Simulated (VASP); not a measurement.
# Si8O15F (a cell with a defect) in VASP: a series of runs

Runs on Si8O15F (a cell with a defect). Level: PBE. Tasks: single point.

Everything below comes from runs of VASP 6.6.1. Logs are shortened: lines on timing, memory, paths and dates and some standing lists are left out, and cuts for length are marked.

## Step 1: The cell of the first run

The cell holds a defect, 24 atoms: a = 8.726 Å, b = 8.726 Å, c = 7.186 Å, α = 65.69°, β = 65.69°, γ = 48.63°.

## Step 2: Single point, PBE, collinear spin

Contents of INCAR:

```
SYSTEM = Si8O15F
PREC = Accurate
ENCUT = 520
EDIFF = 1E-6
ISMEAR = -1
SIGMA = 0.01
LREAL = .FALSE.
LASPH = .TRUE.
NELM = 200
ALGO = Normal
ISIF = 2
LWAVE = .FALSE.
LCHARG = .FALSE.
ISPIN = 2
MAGMOM = 0 0 0 0 0.12 0 0 0 0 0.07 0 0 0 0 0.04 0 0 0.06 0 0 0 0 0 0.03
LORBIT = 11
NUPDOWN = 1.0
GGA = PE
NBANDS = 86
GGA_COMPAT = .FALSE.
```

Contents of KPOINTS:

```
Automatic mesh
0
G
  1 1 1
  0 0 0
```

Contents of POSCAR:

```
Si8O15F
1.0
    0.0000000000      5.0813926894      7.0944098913
    5.0813926894      0.0000000000      7.0944098913
    5.0813926894      5.0813926894      0.0000000000
Si O F
8 15 1
Direct
    0.2336838679      0.2579811755      0.4631768659
    0.7561192210      0.7526703457      0.9263231980
    0.0661586018      0.6586851003      0.1528106669
    0.5887123970      0.1829478499      0.5954544140
    0.4163195795      0.8585539683      0.3319300958
    0.9328007697      0.3152352216      0.8766928506
    0.0071866383      0.0082808946      0.2785262568
    0.5065905214      0.4664340380      0.8479423786
    0.1024642037      0.2021995821      0.6812514790
    0.5489351753      0.7920368302      0.1032048186
    0.5030514916      0.3517585687      0.7233015977
    0.9906669827      0.8585523704      0.2204288116
    0.3995665910      0.2667981692      0.5009874461
    0.9176033385      0.7360767427      1.0058516514
    0.2020714664      0.8734781450      0.3933743155
    0.7269151553      0.3261291917      0.9176389574
    0.0471274536      0.1604284590      0.0731413873
    0.3535750114      0.0873766833      0.3210337594
    0.8739683026      0.5435634358      0.8431653303
    0.3119751079      0.5335871465      1.0416949359
    0.7839449588      0.1662321960      0.4142355694
    0.0534991317      0.4897103573      0.3561383391
    0.6749694475      0.9511004002      0.7354442552
    0.4724399812      0.6825676353      0.7119691470
```

Potentials or basis: VASP PAW PBE potentials, release 64 (Si, O, F).

Command:

```console
> cat potpaw_PBE.64/Si/POTCAR potpaw_PBE.64/O/POTCAR potpaw_PBE.64/F/POTCAR > POTCAR
> mpirun -np 1 vasp_gam > vasp.out
```

OUTCAR:

```text
SYSTEM = Si8O15F
   PREC = Accurate
   ENCUT = 520
   EDIFF = 1E-6
   ISMEAR = -1
   LREAL = .FALSE.
   LASPH = .TRUE.
   NELM = 200
   ISIF = 2
   ISPIN = 2
   LORBIT = 11
   NUPDOWN = 1.0
   GGA = PE

 ion  position               nearest neighbor table
   1  0.234  0.258  0.463-   9 1.62  13 1.63  22 1.63  18 1.63   3 2.97   6 3.01   5 3.12
   2  0.756  0.753  0.926-  23 1.61  10 1.63  19 1.63  14 1.63   5 3.10
   3  0.066  0.659  0.153-  12 1.62  22 1.62  14 1.62  20 1.63   1 2.97
   4  0.589  0.183  0.595-  23 1.61  21 1.62  13 1.62  11 1.63   7 3.08
   5  0.416  0.859  0.332-  10 1.65  15 1.66  18 1.66   7 3.02   2 3.10   1 3.12
   6  0.933  0.315  0.877-  17 1.62   9 1.62  19 1.63  16 1.64   7 2.97   1 3.01   8 3.09
   7  0.007  0.008  0.279-  17 1.62  21 1.62  12 1.63  15 1.63   6 2.97   5 3.02   4 3.08
   8  0.507  0.466  0.848-  20 1.60  24 1.61  11 1.61  16 1.62   6 3.09
   9  0.102  0.202  0.681-   1 1.62   6 1.62
  10  0.549  0.792  0.103-   2 1.63   5 1.65
  11  0.503  0.352  0.723-   8 1.61   4 1.63
  12  0.991  0.859  0.220-   3 1.62   7 1.63
  13  0.400  0.267  0.501-   4 1.62   1 1.63
  14  0.918  0.736  0.006-   3 1.62   2 1.63
  15  0.202  0.873  0.393-   7 1.63   5 1.66
  16  0.727  0.326  0.918-   8 1.62   6 1.64
  17  0.047  0.160  0.073-   6 1.62   7 1.62
  18  0.354  0.087  0.321-   1 1.63   5 1.66
  19  0.874  0.544  0.843-   6 1.63   2 1.63
  20  0.312  0.534  0.042-   8 1.60   3 1.63
  21  0.784  0.166  0.414-   4 1.62   7 1.62
  22  0.053  0.490  0.356-   3 1.62   1 1.63
  23  0.675  0.951  0.735-   2 1.61   4 1.61
  24  0.472  0.683  0.712-   8 1.61

  LATTYP: Found a body centered tetragonal cell.
 ALAT       =     7.1861744571
 C/A-ratio  =     1.9744608021

  Lattice vectors:

 A1 = (  -5.0813926894,   0.0000000000,   7.0944098913)
 A2 = (   5.0813926894,   0.0000000000,   7.0944098913)
 A3 = (   0.0000000000,   5.0813926894,  -7.0944098913)

Analysis of symmetry for initial positions (statically):
=====================================================================
 Subroutine PRICEL returns:
 Original cell was already a primitive cell.

 Routine SETGRP: Setting up the symmetry group for a
 body centered tetragonal supercell.

 Subroutine GETGRP returns: Found  1 space group operations
 (whereof  1 operations were pure point group operations)
 out of a pool of 16 trial point group operations.

The static configuration has the point symmetry C_1 .

Analysis of symmetry for dynamics (positions and initial velocities):
=====================================================================
 Subroutine PRICEL returns:
 Original cell was already a primitive cell.

 Routine SETGRP: Setting up the symmetry group for a
 body centered tetragonal supercell.

 Subroutine GETGRP returns: Found  1 space group operations
 (whereof  1 operations were pure point group operations)
 out of a pool of 16 trial point group operations.

The dynamic configuration has the point symmetry C_1 .

Analysis of structural, dynamic, and magnetic symmetry:
=====================================================================
 Subroutine PRICEL returns:
 Original cell was already a primitive cell.

 Routine SETGRP: Setting up the symmetry group for a
 body centered tetragonal supercell.

 Subroutine GETGRP returns: Found  1 space group operations
 (whereof  1 operations were pure point group operations)
 out of a pool of 16 trial point group operations.

The overall configuration has the point symmetry C_1 .

 Subroutine INISYM returns: Found  1 space group operations
 (whereof  1 operations are pure point group operations),
 and found     1 'primitive' translations

----------------------------------------------------------------------------------------

                                     Primitive cell

  volume of cell :     366.3632

  direct lattice vectors                    reciprocal lattice vectors
     0.000000000  5.081392689  7.094409891    -0.098398221  0.098398221  0.070478025
     5.081392689  0.000000000  7.094409891     0.098398221 -0.098398221  0.070478025
     5.081392689  5.081392689  0.000000000     0.098398221  0.098398221 -0.070478025

  length of vectors
     8.726465686  8.726465686  7.186174457     0.155985806  0.155985806  0.155985806

  position of ions in fractional coordinates (direct lattice)
     0.233683868  0.257981175  0.463176866
     0.756119221  0.752670346  0.926323198
     0.066158602  0.658685100  0.152810667
[... 86 lines left out ...]
 SYSTEM =  Si8O15F
   PREC   = accura    normal or accurate (medium, high low for compatibility)
   ISTART =      0    job   : 0-new  1-cont  2-samecut
   ICHARG =      2    charge: 1-file 2-atom 10-const
   ISPIN  =      2    spin polarized calculation?
   LNONCOLLINEAR =      F non collinear calculations
   LSORBIT =      F    spin-orbit coupling
   LASPH  =      T    aspherical Exc in radial PAW
   ENCUT  =  520.0 eV  38.22 Ry    6.18 a.u.  16.23 16.23 13.36*2*pi/ulx,y,z
   NELM   =    200;   NELMIN=  2; NELMDL= -5     # of ELM steps
   EDIFF  = 0.1E-05   stopping-criterion for ELM
   LREAL  =      F    real-space projection
   EDIFFG = 0.1E-04   stopping-criterion for IOM
   NSW    =      0    number of steps for IOM
   IBRION =     -1    ionic relax: 0-MD 1-quasi-New 2-CG
   NFREE  =      0    steps in history (QN), initial steepest desc. (CG)
   ISIF   =      2    stress and relaxation
   ISYM   =      2    0-nonsym 1-usesym 2-fastsym
   POTIM  = 0.5000    time-step for ionic-motion
   TEBEG  =    0.0;   TEEND  =   0.0 temperature during run
   PSTRESS=    0.0 pullay stress
   NELECT =     129.0000    total number of electrons
   NUPDOWN=       1.0000    fix difference up-down
   EMIN   =  10.00;   EMAX   =-10.00  energy-range for DOS
   EFERMI =   0.00;   METHOD = LEGACY
   ISMEAR =    -1;   SIGMA  =   0.01  broadening in eV -4-tet -1-fermi 0-gaus
   EFERMI_NEDOS =   21; number of points for ismear=-14 and -15
   IALGO  =     38    algorithm
   IMIX   =      4    mixing-type and parameters
     AMIX     =   0.40;   BMIX     =  1.00
     AMIX_MAG =   1.60;   BMIX_MAG =  1.00
  volume/ion in A,a.u.               =      15.27       103.01
  Fermi-wavevector in a.u.,A,eV,Ry     =   1.156026  2.184572 18.182762  1.336395
  Thomas-Fermi vector in A             =   2.292649
   LORBIT       =     11    0 simple, 1 ext, 2 COOP (PROOUT), +10 PAW based schemes
   GGA     = PE    functional components
   LHFCALC =     F    Hartree Fock is set to
   AEXX    =    0.0000 exact exchange contribution
   IVDW    =     0    specifies the selected vdW correction
   LEPSILON=     F    determine dielectric tensor
   LRPA    =     F    only Hartree local field effects (RPA)
 spin polarized calculation
  energy-cutoff  :      520.00
  volume of cell :      366.36
 maximum number of plane-waves:      4932
 NGX is ok and might be reduce to    70

 number of electron     129.0000002 magnetization       1.0000611

 Free energy of the ion-electron system (eV)
  ---------------------------------------------------
  ext. energy  EPLUGINS =         0.00000000
  ---------------------------------------------------
  free energy    TOTEN  =      -183.83390402 eV

  energy without entropy =     -183.83390402  energy(sigma->0) =     -183.83390402

 E-fermi :  -0.1748     XC(G=0):  -8.1572

 val. band max:        2.4339450423   @ k =   0.0000   0.0000   0.0000
 cond. band min:       4.0248691381   @ k =   0.0000   0.0000   0.0000
 fundamental gap:      1.5909240959
 Fermi energy:         2.7708517738

 spin component 1

 k-point     1 :       0.0000    0.0000    0.0000
  band No.  band energies     occupation
      1     -23.1229      1.00000
      2     -19.5639      1.00000
      3     -18.8179      1.00000
      4     -18.7912      1.00000
      5     -18.7598      1.00000
      6     -18.6885      1.00000
[... 68 lines left out ...]
     75       9.0797      0.00000
     76       9.1718      0.00000
 Fermi energy:        -0.1747510910

 spin component 2

 k-point     1 :       0.0000    0.0000    0.0000
  band No.  band energies     occupation
      1     -23.0667      1.00000
      2     -19.5511      1.00000
      3     -18.8119      1.00000
      4     -18.7838      1.00000
      5     -18.7298      1.00000
      6     -18.6739      1.00000
[... 68 lines left out ...]
     75       9.0829      0.00000
     76       9.2050      0.00000
 [bands above 76 left out]

------------------------ aborting loop because EDIFF is reached ----------------------------------------

  FORCE on cell =-STRESS in cart. coord.  units (eV):
  Direction    XX          YY          ZZ          XY          YZ          ZX
  --------------------------------------------------------------------------------------
  -------------------------------------------------------------------------------------
  Total        0.5965546      3.9308647      2.6236573      2.7706834     -6.2774394     -4.9814177
  in kB        2.6088495     17.1904358     11.4737637     12.1167373    -27.4524636    -21.7847085
  external PRESSURE =      10.4243497 kB  Pullay stress =       0.0000000 kB

 VOLUME and BASIS-vectors are now :
 -----------------------------------------------------------------------------
  energy-cutoff  :      520.00
  volume of cell :      366.36
      direct lattice vectors                 reciprocal lattice vectors
     0.000000000  5.081392689  7.094409891    -0.098398221  0.098398221  0.070478025
     5.081392689  0.000000000  7.094409891     0.098398221 -0.098398221  0.070478025
     5.081392689  5.081392689  0.000000000     0.098398221  0.098398221 -0.070478025

 POSITION                                       TOTAL-FORCE (eV/Angst)
 -----------------------------------------------------------------------------------
      3.66449      3.54102      3.48807         0.030148      0.001816      0.019308
      8.53163      8.54915     10.70397        -0.080904     -0.027500      0.054864
      4.12353      1.11267      5.14234         0.026411     -0.040683      0.020488
      3.95537      6.01722      5.47447         0.028435     -0.027985     -0.008942
      6.04932      3.80215      9.04448         0.026144     -0.082997      0.001027
      6.05665      9.19475      8.85408        -0.025537      0.008784      0.001202
[... 16 lines left out ...]
      8.57000      7.16687     11.53601         0.010880      0.024610     -0.001938
      7.08619      6.01845      8.19410         0.030586     -0.152813      0.188974
 -----------------------------------------------------------------------------------
    total drift:                                0.000831     -0.000665      0.000980

  FREE ENERGIE OF THE ION-ELECTRON SYSTEM (eV)
  ---------------------------------------------------
  free  energy   TOTEN  =      -183.8339040181 eV

  energy  without entropy=     -183.8339040181  energy(sigma->0) =     -183.83390402

 total charge

# of ion       s       p       d       tot
------------------------------------------
    1        0.641   0.976   0.000   1.617
    2        0.633   0.973   0.000   1.606
    3        0.637   0.981   0.000   1.618
    4        0.633   0.977   0.000   1.610
    5        0.702   0.865   0.000   1.568
    6        0.643   0.984   0.000   1.627
[... 16 lines left out ...]
   23        1.545   3.712   0.000   5.257
   24        1.749   4.402   0.000   6.151
--------------------------------------------------
tot         30.153  67.376   0.000  97.529

 magnetization (x)

# of ion       s       p       d       tot
------------------------------------------
    1        0.002   0.002   0.000   0.004
    2        0.001   0.001   0.000   0.003
    3        0.001   0.000   0.000   0.001
    4        0.001   0.000   0.000   0.001
    5        0.137   0.148   0.000   0.285
    6        0.001   0.000   0.000   0.001
[... 16 lines left out ...]
   23        0.002   0.002   0.000   0.004
   24        0.008   0.023   0.000   0.031
--------------------------------------------------
tot          0.204   0.308   0.000   0.512
```

It took 3 min on 1 thread of Intel Xeon 8481C, shared host; peak memory 0.75 GiB.

What came out:

```yaml
Free_energy: -183.8339 eV
Pressure: 1.0 GPa
Largest_force: 0.245 eV/Å
Net_moment: 1.00 μB per cell
Site_moments: Si +0.00, +0.28, +0.01 (each value once); O +0.00, +0.07, +0.03, +0.05 (each value once); F +0.03 μB
Valence_electrons_inside_the_program's_atomic_spheres: Si 1.62, 1.61, 1.57, 1.63 (each value once); O 5.24, 5.21, 5.20, 5.23, 5.26 (each value once); F 6.15
```

Forces in eV/Å, atoms in the order of the input:
```
Si   0.030  0.002  0.019
Si  -0.081 -0.028  0.055
Si   0.026 -0.041  0.020
Si   0.028 -0.028 -0.009
Si   0.026 -0.083  0.001
Si  -0.026  0.009  0.001
Si   0.013 -0.050 -0.021
Si  -0.032  0.125 -0.183
O    0.004  0.001 -0.005
O    0.070  0.056 -0.071
O   -0.025 -0.010  0.010
O   -0.012 -0.009 -0.004
O   -0.006  0.007  0.004
O   -0.001  0.023 -0.015
O   -0.015  0.092  0.035
O    0.015 -0.010  0.010
O    0.004  0.011 -0.007
O   -0.035  0.038 -0.026
O    0.011 -0.014  0.010
O   -0.011 -0.002  0.003
O   -0.031  0.015  0.011
O    0.006  0.022 -0.025
O    0.011  0.025 -0.002
F    0.031 -0.153  0.189
```

Caveat: the k points lie up to 0.98 Å⁻¹ apart, too coarse for converged energies, forces and pressures; the total moment is fixed, so each spin has its own Fermi level and the state may be an excited one.

## Step 3: Single point, PBE

Contents of INCAR:

```
ALGO     = Normal         # electronic algorithm
EDIFF    = 1E-6           # SCF threshold, eV
ENCUT    = 520            # plane-wave cutoff, eV
GGA      = PE             # functional
GGA_COMPAT= F            
ISIF     = 2              # what is computed and relaxed
ISMEAR   = 0              # smearing method
LASPH    = T              # aspherical terms in the spheres
LCHARG   = F              # write CHGCAR
LREAL    = F              # projectors in reciprocal space
LWAVE    = F              # write WAVECAR
NBANDS   = 82             # bands
NELECT   = 128.0        
NELM     = 120            # most SCF steps
PREC     = Accurate       # precision mode
SIGMA    = 0.01           # smearing width, eV
```

Contents of KPOINTS:

```
Automatic mesh
0
Gamma
  1 1 1
  0.25 0.25 0.25
```

Contents of POSCAR:

```
Si8O15F
1.0
    0.0000000000      5.0813926900      7.0944098900
    5.0813926900      0.0000000000      7.0944098900
    5.0813926900      5.0813926900      0.0000000000
Si O F
8 15 1
Direct
    0.2509789028      0.2528552764      0.4562795574
    0.7539939283      0.7494585268      0.9540551915
    0.0765649084      0.6721494336      0.1283365690
    0.5805264692      0.1668244825      0.6269384925
    0.4107310906      0.8477843371      0.3526159561
    0.9241724584      0.3309685425      0.8738722762
   -0.0062329594      0.0020875190      0.2972956421
    0.4958162202      0.4874931917      0.8153594298
    0.0961997675      0.2326198224      0.6719316100
    0.6008738705      0.7250153623      0.1763455779
    0.4777691736      0.3478103615      0.7497897214
    0.9805597358      0.8407382631      0.2597327298
    0.4168883627      0.2624927862      0.4892826966
    0.9126824508      0.7660289616      0.9919108957
    0.2067542781      0.8679221400      0.3853793909
    0.7091433770      0.3766290236      0.8740430488
    0.0054053769      0.1648478991      0.0851352736
    0.3834070149      0.0427791565      0.3642366643
    0.8807216471      0.5470253346      0.8575749890
    0.2926583880      0.6363508378      0.9664074494
    0.7981531330      0.1246401171      0.4762715967
    0.1229541270      0.4538358333      0.2829121430
    0.6103791114      0.9601038330      0.7965149538
    0.5017700336      0.6670462792      0.5818875758
```

Potentials or basis: VASP PAW PBE potentials, release 64 (Si, O, F).

Command:

```console
> cat potpaw_PBE.64/Si/POTCAR potpaw_PBE.64/O/POTCAR potpaw_PBE.64/F/POTCAR > POTCAR
> mpirun -np 1 vasp_std > vasp.out
```

It took 4.9 min on 1 thread of Intel Xeon 8481C, shared host; peak memory 0.62 GiB.

Results (log left out):

```yaml
Free_energy: -188.1248 eV
Largest_force: 0.044 eV/Å
```

Forces on the atoms (eV/Å):
```
Si  -0.035 -0.010 -0.004
Si  -0.011 -0.007 -0.009
Si   0.019 -0.025  0.009
Si   0.030 -0.030  0.009
Si  -0.013  0.004 -0.004
Si  -0.018  0.006 -0.017
Si   0.011  0.026 -0.001
Si   0.006  0.021 -0.008
O    0.004  0.000  0.013
O   -0.019  0.001  0.026
O   -0.027  0.002  0.001
O   -0.003  0.002  0.015
O   -0.004  0.003 -0.013
O   -0.002  0.003 -0.013
O    0.005 -0.024 -0.012
O   -0.001  0.015  0.027
O    0.000 -0.006 -0.011
O    0.028 -0.003  0.010
O    0.003 -0.002 -0.003
O    0.018 -0.004 -0.020
O   -0.005 -0.003 -0.009
O    0.003  0.017  0.011
O    0.008  0.010  0.007
F    0.003  0.004 -0.004
```

Levels at points of the mesh, in eV from the Fermi level:
```tsv
k point	band 62	band 63	band 64	band 65	band 66	band 67
(0.25, 0.25, 0.25)	-0.35	-0.28	-0.09	5.65	7.50	7.90
```

Caveat: the cell carries a net charge on a neutralising background, which shifts energy and pressure; the cell is charged against a uniform background, so pressure and absolute levels hang on convention.

[end of part 1 of 2]
